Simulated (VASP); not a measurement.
Er4Se:

```
Er Se
1.0
     3.48686    0.00000    0.00000
     0.00000    3.48686    0.00000
     0.00000    0.00000   11.91291
Er Se
4 1
Direct
  0.50000 0.50000 0.64279
  0.50000 0.50000 0.35721
  0.00000 0.00000 0.14775
  0.00000 0.00000 0.85225
  0.50000 0.50000 0.00000
```

The cell was generated, and may not be a known phase.

```yaml
Program: VASP 6.6.1
Task: relaxation of cell and atoms
Functional: PBE
Potentials_or_basis: VASP PAW PBE potentials, release 64 (Er_3, Se), 4f in core
Cutoff: 500 eV
k_mesh: 6 × 6 × 2
Occupations: gaussian, width 0.1 eV
Spin: no spin polarisation
```

At the start: pressure 0.6 GPa; volume 28.97 Å³/atom.

Q: How do energy, volume and symmetry change on relaxing?

A: Over 5 steps the energy falls by 2.5 meV/atom and the volume is 29.34 Å³/atom (+1.3 %); space group P4/mmm (No. 123, to 0.1 Å) before and after.

Step by step:
| step | energy change (eV) | largest force (eV/Å) | pressure (GPa) | volume (Å³) |
| --- | --- | --- | --- | --- |
| 1 | 0.0000 | 0.1576 | 0.58 | 144.84 |
| 2 | -0.0083 | 0.1159 | -0.16 | 147.04 |
| 3 | -0.0085 | 0.1184 | -0.28 | 147.41 |
| 4 | -0.0119 | 0.0675 | -0.10 | 146.99 |
| 5 | -0.0126 | 0.0343 | 0.02 | 146.72 |

Final structure:
```
Er Se
1.0
     3.52144    0.00000    0.00000
     0.00000    3.52144    0.00000
     0.00000    0.00000   11.83158
Er Se
4 1
Direct
  0.50000 0.50000 0.64433
  0.50000 0.50000 0.35567
  0.00000 0.00000 0.14947
  0.00000 0.00000 0.85053
  0.50000 0.50000 0.00000
```

Caveat: the run has no spin polarisation.

Timing: the PBE cell relaxation behind this (5 atoms in its input) took 4.2 min (wall time) on one MPI rank of Intel Xeon 6975P-C (Granite Rapids). Launch command: `mpirun -np 1 vasp_std > vasp.out`. The host was shared, so the time is rough.
